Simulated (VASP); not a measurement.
Crystal: Be2CdS3.

```
Be Cd S
1.0
     5.54317    0.00000    0.00000
     0.00000    5.54317    0.00000
     0.00000    0.00000    3.95315
Be Cd S
2 1 3
Cartesian
  2.7716 2.7716 0.0000
  0.0000 0.0000 1.9766
  2.7716 2.7716 1.9766
  0.0000 2.7716 0.0000
  2.7716 0.0000 0.0000
  0.0000 0.0000 0.0000
```

The cell was generated, and may not be a known phase.

| Property | Result |
| --- | --- |
| Program | VASP 6.6.1 |
| Task | relaxation of cell and atoms |
| Functional | PBE |
| Potentials or basis | VASP PAW PBE potentials, release 64 (Be, Cd, S) |
| Cutoff | 600 eV |
| k mesh | 2 × 2 × 3 |
| Occupations | gaussian, width 0.15 eV |
| Spin | no spin polarisation |

At the start: pressure 1.1 GPa; volume 20.24 Å³/atom.

**Question.** Where does the relaxation end?

**Answer.** Over 6 steps the energy falls by 241.0 meV/atom and the volume is 18.45 Å³/atom (-8.9 %); space group P4/mmm (No. 123, to 0.1 Å) before and after.

The path:
| step | energy change (eV) | largest force (eV/Å) | pressure (GPa) | volume (Å³) |
| --- | --- | --- | --- | --- |
| 1 | 0.0000 | 0.0000 | 1.08 | 121.47 |
| 2 | -1.2369 | 0.0000 | -4.65 | 122.75 |
| 3 | -1.2466 | 0.0000 | -4.78 | 122.76 |
| 4 | -1.4327 | 0.0000 | -0.96 | 112.37 |
| 5 | -1.4338 | 0.0000 | -0.60 | 111.59 |
| 6 | -1.4459 | 0.0000 | 0.01 | 110.69 |

Final structure:
```
Be Cd S
1.0
     5.04199    0.00000    0.00000
     0.00000    5.04199    0.00000
     0.00000    0.00000    4.35420
Be Cd S
2 1 3
Cartesian
  2.5210 2.5210 0.0000
  5.0420 5.0420 2.1771
  2.5210 2.5210 2.1771
  0.0000 2.5210 4.3542
  2.5210 5.0420 0.0000
  5.0420 5.0420 0.0000
```

Caveat: the k points lie up to 0.62 Å⁻¹ apart in the final cell, too coarse for converged energies and pressures of a metal.

Run time: the PBE cell relaxation behind this (6 atoms in its input) took 1.8 min (wall time) on one MPI rank of Intel Xeon (Emerald Rapids). The command was `mpirun -np 1 vasp_std > vasp.out`. The host was shared with other jobs.
